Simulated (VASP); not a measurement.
Input of a VASP 6.6.1 run:

The input INCAR:

```
SYSTEM = ZnGa3
PREC = Accurate
ENCUT = 500
EDIFF = 1E-6
ISMEAR = -1
SIGMA = 0.1
LREAL = .False.
LASPH = .True.
NELM = 120
ALGO = Normal
ISIF = 2
LWAVE = .False.
LCHARG = .False.
NBANDS = 34
GGA_COMPAT = .False.
```

Contents of KPOINTS:

```
Automatic mesh
0
Gamma
  3 3 3
  0 0 0
```

Contents of POSCAR:

```
ZnGa3
1.0
    4.0708620000      0.0000000000      0.0000000000
    0.0000000000      4.0708620000      0.0000000000
    0.0000000000      0.0000000000      4.0708620000
Zn Ga
1 3
Direct
    0.0000000000      0.0000000000      0.0000000000
    0.0000000000      0.5000000000      0.5000000000
    0.5000000000      0.0000000000      0.5000000000
    0.5000000000      0.5000000000      0.0000000000
```

Potentials or basis: VASP PAW LDA potentials, release 64 (Zn, Ga_d).

The run is started by

```bash
$ cat potpaw_LDA.64/Zn/POTCAR potpaw_LDA.64/Ga_d/POTCAR > POTCAR
$ mpirun -np 1 vasp_std > vasp.out
```

Q: What does it give for the band gap on the k mesh?

A: Zero (an odd number of electrons rules out a gap without spin polarisation).

Q: Predict the pressure.

A: -1.4 GPa.

Caveat: the k points lie up to 0.51 Å⁻¹ apart, too coarse for converged energies and pressures of a metal.

Cost: the LDA single point behind this (4 atoms in its input) took 10 s on one MPI rank of Intel Xeon 8481C. The host was shared, so the time is rough.
